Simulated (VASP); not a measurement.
# WS2 in VASP: further runs

Runs on WS2. Level: PBE+D3(BJ). Tasks: single point.

Everything below comes from runs of VASP 6.6.1. Logs are shortened: lines on timing, memory, paths and dates and some standing lists are left out, and cuts for length are marked.

### Step 1. The cell of the first run

The cell holds a slab with vacuum, 6 atoms: a = 3.169 Å, b = 3.169 Å, c = 23.871 Å, α = 90.00°, β = 90.00°, γ = 120.00°.

### Step 2. Single point, PBE+D3(BJ) (layers slid over each other, then relaxed in part)

INCAR

```
ALGO = Normal
DIPOL = 0.5 0.5 0.379
EDIFF = 1E-6
ENCUT = 400
GGA = PE
GGA_COMPAT = F
IDIPOL = 3
ISIF = 2
ISMEAR = 0
IVDW = 12
LASPH = T
LCHARG = F
LDIPOL = T
LREAL = F
LWAVE = F
NBANDS = 35
NELM = 120
NELMDL = -8
PREC = Accurate
SIGMA = 0.1
```

KPOINTS

```
k-points
0
Gamma
  12 12 1
```

POSCAR

```
WS2
1.0
    3.1686762138      0.0000000000      0.0000000000
   -1.5843381069      2.7441540975      0.0000000000
    0.0000000000      0.0000000000     23.8714677781
W S
2 4
Direct
    0.0000000000      0.0000000000      0.2552722798
    0.0000000000      1.0000000000      0.5028112288
    0.3333333333      0.6666666667      0.3216277545
    0.6666666667      0.3333333333      0.1885095647
    0.3333333333      1.6666666667      0.5695728304
    0.6666666667      1.3333333333      0.4364558308
```

Potentials or basis: VASP PAW PBE potentials, release 64 (W_sv, S).

Run with:

```sh
> cat potpaw_PBE.64/W_sv/POTCAR potpaw_PBE.64/S/POTCAR > POTCAR
> mpirun -np 1 vasp_std > vasp.out
```

OUTCAR:

```text
EDIFF = 1E-6
   ENCUT = 400
   GGA = PE
   ISIF = 2
   ISMEAR = 0
   IVDW = 12
   LASPH = T
   LREAL = F
   NELM = 120
   NELMDL = -8
   PREC = Accurate
 IVDW          = 12

 ion  position               nearest neighbor table
   1  0.000  0.000  0.255-   3 2.42   3 2.42   3 2.42   4 2.43   4 2.43   4 2.43
   2  0.000  0.000  0.503-   6 2.42   6 2.42   6 2.42   5 2.43   5 2.43   5 2.43
   3  0.333  0.667  0.322-   1 2.42   1 2.42   1 2.42
   4  0.667  0.333  0.189-   1 2.43   1 2.43   1 2.43
   5  0.333  0.667  0.570-   2 2.43   2 2.43   2 2.43
   6  0.667  0.333  0.436-   2 2.42   2 2.42   2 2.42

  LATTYP: Found a hexagonal cell.
 ALAT       =     3.1686762138
 C/A-ratio  =     7.5335774839

  Lattice vectors:

 A1 = (   3.1686762138,   0.0000000000,   0.0000000000)
 A2 = (  -1.5843381069,   2.7441540975,   0.0000000000)
 A3 = (   0.0000000000,   0.0000000000,  23.8714677781)

Analysis of symmetry for initial positions (statically):
=====================================================================
 Subroutine PRICEL returns:
 Original cell was already a primitive cell.

 Routine SETGRP: Setting up the symmetry group for a
 hexagonal supercell.

 Subroutine GETGRP returns: Found 12 space group operations
 (whereof  6 operations were pure point group operations)
 out of a pool of 24 trial point group operations.

The static configuration has the point symmetry C_3v.
 The point group associated with its full space group is D_3d.

Analysis of symmetry for dynamics (positions and initial velocities):
=====================================================================
 Subroutine PRICEL returns:
 Original cell was already a primitive cell.

 Routine SETGRP: Setting up the symmetry group for a
 hexagonal supercell.

 Subroutine GETGRP returns: Found 12 space group operations
 (whereof  6 operations were pure point group operations)
 out of a pool of 24 trial point group operations.

The dynamic configuration has the point symmetry C_3v.
 The point group associated with its full space group is D_3d.

 Subroutine INISYM returns: Found 12 space group operations
 (whereof  6 operations are pure point group operations),
 and found     1 'primitive' translations

----------------------------------------------------------------------------------------

                                     Primitive cell

  volume of cell :     207.5704

[... 98 lines left out ...]
   POTIM  = 0.5000    time-step for ionic-motion
   TEBEG  =    0.0;   TEEND  =   0.0 temperature during run
   PSTRESS=    0.0 pullay stress
   NELECT =      52.0000    total number of electrons
   NUPDOWN=      -1.0000    fix difference up-down
   EMIN   =  10.00;   EMAX   =-10.00  energy-range for DOS
   EFERMI =   0.00;   METHOD = LEGACY
   ISMEAR =     0;   SIGMA  =   0.10  broadening in eV -4-tet -1-fermi 0-gaus
   EFERMI_NEDOS =   21; number of points for ismear=-14 and -15
   IALGO  =     38    algorithm
   IMIX   =      4    mixing-type and parameters
     AMIX     =   0.40;   BMIX     =  1.00
     AMIX_MAG =   1.60;   BMIX_MAG =  1.00
  volume/ion in A,a.u.               =      34.60       233.46
  Fermi-wavevector in a.u.,A,eV,Ry     =   1.032018  1.950232 14.491049  1.065062
  Thomas-Fermi vector in A             =   2.166195
   LORBIT       =      0    0 simple, 1 ext, 2 COOP (PROOUT), +10 PAW based schemes
   GGA     = PE    functional components
   LHFCALC =     F    Hartree Fock is set to
   AEXX    =    0.0000 exact exchange contribution
   IVDW    =    12    specifies the selected vdW correction
   LEPSILON=     F    determine dielectric tensor
   LRPA    =     F    only Hartree local field effects (RPA)
 non-spin polarized calculation
 Gauss-broadening in eV      SIGMA  =   0.10
  energy-cutoff  :      400.00
  volume of cell :      207.57
 maximum number of plane-waves:      3797
 NGX is ok and might be reduce to    24
   NGX = 11   NGY = 11   NGZ = 77

 dipolmoment           0.000000      0.000000     -0.000150 electrons x Angstroem

 number of electron      51.9999996 magnetization

 dipolmoment           0.000000      0.000000      0.000163 electrons x Angstroem

 Free energy of the ion-electron system (eV)
  ---------------------------------------------------
  ext. energy  EPLUGINS =         0.00000000
  ---------------------------------------------------
  free energy    TOTEN  =       -45.47344435 eV

  energy without entropy =      -45.46269207  energy(sigma->0) =      -45.46806821

 E-fermi :   1.6125     XC(G=0):  -6.0447

 val. band max:        1.5784957663   @ k =   0.1667   0.1667   0.0000
 cond. band min:       1.6834315051   @ k =   0.2500   0.1667   0.0000
 fundamental gap:      0.1049357388
 Fermi energy:         1.6125298680

 k-point     1 :       0.0000    0.0000    0.0000
  band No.  band energies     occupation
      1     -73.3424      2.00000
      2     -73.3423      2.00000
      3     -37.4968      2.00000
      4     -37.4967      2.00000
      5     -37.4677      2.00000
      6     -37.4677      2.00000
[... 711 lines left out ...]
     34       5.7326      0.00000
     35       6.5560      0.00000

------------------------ aborting loop because EDIFF is reached ----------------------------------------

 vacuum level on the upper side and lower side of the slab       (xc-potential included)        -0.203        -0.208

 Edisp (eV)   -2.24475

 E8    (eV) :    -0.9769

  FORCE on cell =-STRESS in cart. coord.  units (eV):
  Direction    XX          YY          ZZ          XY          YZ          ZX
  --------------------------------------------------------------------------------------
  -------------------------------------------------------------------------------------
  Total       0.14369     0.14369    -0.05151     0.00000     0.00000    -0.00000
  in kB       1.10913     1.10913    -0.39763     0.00000     0.00000    -0.00000
  external pressure =        0.61 kB  Pullay stress =        0.00 kB

 VOLUME and BASIS-vectors are now :
 -----------------------------------------------------------------------------
  energy-cutoff  :      400.00
  volume of cell :      207.57
      direct lattice vectors                 reciprocal lattice vectors
     3.168676214  0.000000000  0.000000000     0.315589203  0.182205511  0.000000000
    -1.584338107  2.744154098  0.000000000     0.000000000  0.364411022  0.000000000
     0.000000000  0.000000000 23.871467778     0.000000000  0.000000000  0.041891014

 POSITION                                       TOTAL-FORCE (eV/Angst)
 -----------------------------------------------------------------------------------
      0.00000      0.00000      6.09372        -0.000000      0.000000     -0.003445
      0.00000      0.00000     12.00284         0.000000     -0.000000      0.003445
     -0.00000      1.82944      7.67773        -0.000000      0.000000     -0.002596
      1.58434      0.91472      4.50000        -0.000000      0.000000      0.000364
     -0.00000      1.82944     13.59654         0.000000     -0.000000     -0.000364
      1.58434      0.91472     10.41884         0.000000     -0.000000      0.002596
 -----------------------------------------------------------------------------------
    total drift:                                0.000000     -0.000000      0.024546

  FREE ENERGIE OF THE ION-ELECTRON SYSTEM (eV)
  ---------------------------------------------------
  free  energy   TOTEN  =       -47.7181989716 eV

  energy  without entropy=      -47.7074466986  energy(sigma->0) =      -47.71282284

 vacuum level on the upper side and lower side of the slab         6.305         6.300
```

It took 4 min on 1 thread of Intel Xeon 8481C, shared host; peak memory 0.33 GiB.

Results:

* Free energy: -47.7182 eV
* Largest force: 0.003 eV/Å
* Band gap on the k mesh: zero (bands 26 and 27 overlap by 0.92 eV)
* Dispersion energy per atom: -0.374 eV

Forces on the atoms (eV/Å):
```
W    0.000  0.000 -0.003
W    0.000  0.000  0.003
S    0.000  0.000 -0.003
S    0.000  0.000  0.000
S    0.000  0.000  0.000
S    0.000  0.000  0.003
```

Caveat: the cell differs from its parent crystal (layers slid over each other, then relaxed in part); spin-orbit coupling is left out, which moves the levels of the heavy elements.

### Step 3. Single point, PBE+D3(BJ)

INCAR

```
SYSTEM = WS2
PREC     = Accurate       ! precision mode
ENCUT    = 400            ! plane-wave cutoff, eV
EDIFF    = 1E-6           ! SCF threshold, eV
ISMEAR   = 0              ! smearing method
SIGMA    = 0.1            ! smearing width, eV
LREAL    = .FALSE.        ! projectors in reciprocal space
LASPH    = .TRUE.         ! aspherical terms in the spheres
NELM     = 120            ! most SCF steps
ALGO     = Normal         ! electronic algorithm
ISIF     = 2              ! what is computed and relaxed
LWAVE    = .FALSE.        ! write WAVECAR
LCHARG   = .FALSE.        ! write CHGCAR
LDIPOL   = .TRUE.       
IDIPOL   = 3            
DIPOL    = 0.5 0.5 0.392
GGA      = PE             ! functional
IVDW     = 12             ! dispersion correction
NBANDS   = 35             ! bands
GGA_COMPAT= .FALSE.      
NELMDL   = -8
```

KPOINTS

```
Automatic mesh
0
G
  12 12 1
  0 0 0
```

POSCAR

```
WS2
1.0
    3.1686761328      0.0000000000      0.0000000000
   -1.5843380664      2.7441540274      0.0000000000
    0.0000000000      0.0000000000     23.8714679869
W S
2 4
Direct
    0.0000000000      0.0000000000      0.2552860853
   -0.3333333333      0.3333333333      0.5280371718
    0.3333333333      0.6666666667      0.3219132705
    0.6666666667      0.3333333333      0.1885095631
    0.0000000000      1.0000000000      0.5948131715
    0.3333333333      0.6666666667      0.4614099993
```

Potentials or basis: VASP PAW PBE potentials, release 64 (W_sv, S).

Run with:

```sh
> cat potpaw_PBE.64/W_sv/POTCAR potpaw_PBE.64/S/POTCAR > POTCAR
> mpirun -np 1 vasp_std > vasp.out
```

Run time: 3.5 min. Hardware: 1 thread of Intel Xeon 8481C, shared host; peak memory 0.33 GiB.

Results (log left out):

```
Free energy                : -47.6177 eV
Band gap on the k mesh     : zero (bands 26 and 27 overlap by 1.08 eV)
Dispersion energy per atom : -0.353 eV
```

Levels at points of the mesh, in eV from the Fermi level:
| k point | band 23 | band 24 | band 25 | band 26 | band 27 | band 28 | band 29 | band 30 |
| --- | --- | --- | --- | --- | --- | --- | --- | --- |
| (0.00, 0.00, 0.00) | -0.75 | -0.75 | -0.75 | -0.63 | -0.47 | -0.47 | -0.42 | -0.42 |
| (0.50, 0.00, 0.00) | -2.39 | -2.16 | -1.92 | -1.86 | 1.79 | 1.79 | 2.31 | 2.47 |

Caveat: spin-orbit coupling is left out, which moves the levels of the heavy elements.

The gap in the log of VASP goes by the Fermi energy; the results here count the filled bands.